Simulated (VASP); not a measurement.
# Pt in VASP: electric field gradients with PBE

Aim: the electric field gradients of Pt with PBE.

All numbers are computed with VASP 6.6.1; they aren't measurements. Logs are shortened: lines on timing, memory, paths and dates and some standing lists are left out, and cuts for length are marked.

### Step 1. The cell of the first run

The cell holds a slab with vacuum, 1 atom: a = 2.607 Å, b = 2.607 Å, c = 16.000 Å, α = 90.00°, β = 90.00°, γ = 120.00°.

### Step 2. Electric field gradients, PBE

Contents of INCAR:

```
  PREC = Accurate
  ENCUT = 400
  EDIFF = 1E-8
  ISMEAR = -1
  SIGMA = 0.05
  LREAL = F
  LASPH = T
  NELM = 120
  ALGO = Normal
  ISIF = 2
  LWAVE = F
  LCHARG = F
  LDIPOL = T
  IDIPOL = 3
  DIPOL = 0.5 0.5 0.500
  GGA = PE
  LEFG = T
  NBANDS = 11
  GGA_COMPAT = F
  NELMDL = -8
```

Contents of KPOINTS:

```
regular mesh
0
Gamma
  15 15 1
```

Contents of POSCAR:

```
Pt
1.0
    2.6068078726      0.0000000000      0.0000000000
   -1.3034039363      2.2575618404      0.0000000000
    0.0000000000      0.0000000000     16.0000000000
Pt
1
Direct
    0.0000000000      0.0000000000      0.5000000000
```

Potentials or basis: VASP PAW PBE potentials, release 64 (Pt).

Command:

```
$ cat potpaw_PBE.64/Pt/POTCAR > POTCAR
$ mpirun -np 1 vasp_std > vasp.out
```

OUTCAR:

```text
PREC = Accurate
   ENCUT = 400
   EDIFF = 1E-8
   ISMEAR = -1
   LREAL = F
   LASPH = T
   NELM = 120
   ISIF = 2
   GGA = PE
   NELMDL = -8

 ion  position               nearest neighbor table
   1  0.000  0.000  0.500-

  LATTYP: Found a hexagonal cell.
 ALAT       =     2.6068078726
 C/A-ratio  =     6.1377749270

  Lattice vectors:

 A1 = (   2.6068078726,   0.0000000000,   0.0000000000)
 A2 = (  -1.3034039363,   2.2575618404,   0.0000000000)
 A3 = (   0.0000000000,   0.0000000000,  16.0000000000)

Analysis of symmetry for initial positions (statically):
=====================================================================
 Subroutine PRICEL returns:
 Original cell was already a primitive cell.

 Routine SETGRP: Setting up the symmetry group for a
 hexagonal supercell.

 Subroutine GETGRP returns: Found 24 space group operations
 (whereof 24 operations were pure point group operations)
 out of a pool of 24 trial point group operations.

The static configuration has the point symmetry D_6h.

Analysis of symmetry for dynamics (positions and initial velocities):
=====================================================================
 Subroutine PRICEL returns:
 Original cell was already a primitive cell.

 Routine SETGRP: Setting up the symmetry group for a
 hexagonal supercell.

 Subroutine GETGRP returns: Found 24 space group operations
 (whereof 24 operations were pure point group operations)
 out of a pool of 24 trial point group operations.

The dynamic configuration has the point symmetry D_6h.

 Subroutine INISYM returns: Found 24 space group operations
 (whereof 24 operations are pure point group operations),
 and found     1 'primitive' translations

----------------------------------------------------------------------------------------

                                     Primitive cell

  volume of cell :      94.1605

  direct lattice vectors                    reciprocal lattice vectors
     2.606807873  0.000000000  0.000000000     0.383610933  0.221477875  0.000000000
    -1.303403936  2.257561840  0.000000000     0.000000000  0.442955751  0.000000000
     0.000000000  0.000000000 16.000000000     0.000000000  0.000000000  0.062500000

  length of vectors
     2.606807873  2.606807873 16.000000000     0.442955751  0.442955751  0.062500000

[... 129 lines left out ...]

 E-fermi :  -3.7448     XC(G=0):  -3.1383

 val. band max:       -3.8362500857   @ k =   0.2000   0.0667   0.0000
 cond. band min:      -3.7321412900   @ k =   0.2667   0.0667   0.0000
 fundamental gap:      0.1041087957
 Fermi energy:        -3.7448066117

 k-point     1 :       0.0000    0.0000    0.0000
  band No.  band energies     occupation
      1     -11.5601      2.00000
      2      -6.8841      2.00000
      3      -6.8841      2.00000
      4      -5.9448      2.00000
      5      -3.3531      0.00079
      6      -3.3531      0.00079
      7      -1.9952      0.00000
      8       2.4016      0.00000
      9       3.0857      0.00000
     10       3.5443      0.00000
     11       5.5290      0.00000
[... 309 lines left out ...]
 k-point    24 :       0.4000    0.2000    0.0000
  band No.  band energies     occupation
      1      -8.7734      2.00000
      2      -7.1309      2.00000
      3      -5.3370      2.00000
      4      -5.3366      2.00000
      5      -4.1748      1.99963
      6       3.0049      0.00000
      7       3.8587      0.00000
      8       6.7687      0.00000
      9       9.4568      0.00000
     10       9.5281      0.00000
     11      10.1371      0.00000

 [... further k-points ...]

------------------------ aborting loop because EDIFF is reached ----------------------------------------

 vacuum level on the upper side and lower side of the slab       (xc-potential included)        -0.082        -0.082

  FORCE on cell =-STRESS in cart. coord.  units (eV):
  Direction    XX          YY          ZZ          XY          YZ          ZX
  --------------------------------------------------------------------------------------
  -------------------------------------------------------------------------------------
  Total       -0.0820843     -0.0820843     -0.0112628     -0.0000000     -0.0000000      0.0000000
  in kB       -1.3966968     -1.3966968     -0.1916404     -0.0000000     -0.0000000      0.0000000
  external PRESSURE =      -0.9950113 kB  Pullay stress =       0.0000000 kB

 VOLUME and BASIS-vectors are now :
 -----------------------------------------------------------------------------
  energy-cutoff  :      400.00
  volume of cell :       94.16
      direct lattice vectors                 reciprocal lattice vectors
     2.606807873  0.000000000  0.000000000     0.383610933  0.221477875  0.000000000
    -1.303403936  2.257561840  0.000000000     0.000000000  0.442955751  0.000000000
     0.000000000  0.000000000 16.000000000     0.000000000  0.000000000  0.062500000

 POSITION                                       TOTAL-FORCE (eV/Angst)
 -----------------------------------------------------------------------------------
      0.00000      0.00000      8.00000        -0.000000      0.000000      0.000000
 -----------------------------------------------------------------------------------
    total drift:                               -0.000000     -0.000000      0.000000

  FREE ENERGIE OF THE ION-ELECTRON SYSTEM (eV)
  ---------------------------------------------------
  free  energy   TOTEN  =        -5.2660786894 eV

  energy  without entropy=       -5.2513903833  energy(sigma->0) =       -5.25873454

 Electric field gradients (V/A^2)
---------------------------------------------------------------------
 ion       V_xx      V_yy      V_zz      V_xy      V_xz      V_yz
---------------------------------------------------------------------
   1     -63.066   -63.066   126.133    -0.000    -0.000    -0.000
---------------------------------------------------------------------

 Electric field gradients after diagonalization (V/A^2)
 (convention: |V_zz| > |V_xx| > |V_yy|)
----------------------------------------------------------------------
 ion       V_xx      V_yy      V_zz     asymmetry (V_yy - V_xx)/ V_zz
----------------------------------------------------------------------
   1     -63.066   -63.066   126.133       0.000
----------------------------------------------------------------------

           NMR quadrupolar parameters

 Cq : quadrupolar parameter    Cq=e*Q*V_zz/h
 eta: asymmetry parameters     (V_yy - V_xx)/ V_zz
 Q  : nuclear electric quadrupole moment in mb (millibarn)
----------------------------------------------------------------------
 ion       Cq(MHz)       eta       Q (mb)
----------------------------------------------------------------------
   1       0.305       0.000       1.000
----------------------------------------------------------------------

 vacuum level on the upper side and lower side of the slab         2.680         2.680
```

OSZICAR:

```text
N       E                     dE             d eps       ncg     rms          rms(c)
DAV:   1     0.478087849139E+02    0.47809E+02   -0.33345E+03   605   0.552E+02
DAV:   2    -0.362901165928E+01   -0.51438E+02   -0.45107E+02   797   0.118E+02
DAV:   3    -0.573013150895E+01   -0.21011E+01   -0.19267E+01   700   0.252E+01
[... 14 lines left out ...]
DAV:  18    -0.526607836758E+01   -0.10090E-06   -0.54001E-08   606   0.114E-03    0.254E-04
DAV:  19    -0.526607869892E+01   -0.33134E-06   -0.22679E-08   626   0.426E-04    0.434E-04
DAV:  20    -0.526607875016E+01   -0.51233E-07   -0.10689E-08   633   0.299E-04    0.603E-05
DAV:  21    -0.526607868880E+01    0.61359E-07   -0.28304E-09   597   0.153E-04    0.296E-05
DAV:  22    -0.526607868940E+01   -0.60118E-09   -0.48516E-11   632   0.391E-05
   1 F= -.52660787E+01 E0= -.52587345E+01  d E =-.146883E-01
```

stdout:

```text
POSCAR found type information on POSCAR Pt
 POSCAR found :  1 types and       1 ions
 scaLAPACK will be used
 LDA part: xc-table for (Slater+PW92), standard interpolation
 POSCAR, INCAR and KPOINTS ok, starting setup
 FFT: planning ... GRIDC
 FFT: planning ... GRID_SOFT
 FFT: planning ... GRID
 WAVECAR not read
 entering main loop
ion   1
```

Run time: 41 s. Hardware: 1 thread of Intel Xeon (Emerald Rapids), shared host; peak memory 0.18 GiB.

Results:

```
Free energy                             : -5.2661 eV
Band gap on the k mesh                  : zero (bands 5 and 6 overlap by 1.61 eV)
Largest electric field gradient by atom : Pt +126.1 V/Å²
```

Electric field gradients, principal values (V/Å²):
| atom | least | middle | greatest (by size) |
| --- | --- | --- | --- |
| 1 Pt | -63.066 | -63.066 | 126.133 |

Caveat: without QUAD_EFG the Cq values of the log hold for a quadrupole moment of 1 mb, not for the nuclei; spin-orbit coupling is left out, which moves the levels of the heavy elements.

The gap in the log of VASP goes by the Fermi energy; the results here count the filled bands.